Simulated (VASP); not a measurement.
A run of VASP 6.6.1 is set up as follows.

File POSCAR:

```
WS2
1.0
    3.3075234714      0.0000000000      0.0000000000
   -1.6537617357      2.7542301441      0.0000000000
    0.0000000000      0.0000000000     30.8325707176
W S
1 2
Direct
    0.3319541934      0.6639083868      0.2918991116
    0.6673562366      0.3347124732      0.3417908065
    0.6673562366      0.3347124732      0.2420074167
```

INCAR.step1

```
ALGO = Normal ; DIPOL = 0.5 0.5 0.292
EDIFF = 1E-4 ; ENCUT = 520
GGA = PE ; IDIPOL = 3
ISMEAR = 0 ; LASPH = True
LCHARG = False ; LDIPOL = True
LREAL = False ; LWAVE = True
NBANDS = 20 ; NELM = 100
PREC = Accurate ; SIGMA = 0.01
```

The input INCAR.step2:

```
ALGO = Normal ; DIPOL = 0.5 0.5 0.292
EDIFF = 1E-6 ; ENCUT = 520
IDIPOL = 3 ; ISIF = 2
ISMEAR = 0 ; ISTART = 1
LASPH = True ; LCHARG = False
LDIPOL = True ; LMIXTAU = True
LREAL = False ; LWAVE = False
METAGGA = R2SCAN ; NBANDS = 20
NELM = 100 ; PREC = Accurate
SIGMA = 0.01
```

Contents of KPOINTS:

```
k-points
0
Gamma
  12 12 1
```

Potentials or basis: VASP PAW PBE potentials, release 64 (W_sv, S).

Run with:

```console
$ cat potpaw_PBE.64/W_sv/POTCAR potpaw_PBE.64/S/POTCAR > POTCAR
$ cp INCAR.step1 INCAR
$ mpirun -np 1 vasp_std > vasp.out
$ cp INCAR.step2 INCAR
$ mpirun -np 1 vasp_std > vasp.out
```

Question: Estimate the largest force.

Answer: 0.020 eV/Å.

Question: What does it give for the band gap on the k mesh?

Answer: 1.41 eV (least direct gap 1.67 eV).

Forces in eV/Å, atoms in the order of the input:
```
W    0.000 -0.006  0.000
S    0.000  0.003  0.020
S    0.000  0.003 -0.020
```

Caveat: the cell differs from its parent crystal (uniaxial x strain +4.0%); the PAW data sets were made with another functional, which shifts forces and pressure a little; spin-orbit coupling is left out, which moves the levels of the heavy elements.

The r2SCAN single point behind this (3 atoms in its input) needed 51 min on one MPI rank of virtual AMD Turin. The host was shared with other jobs.
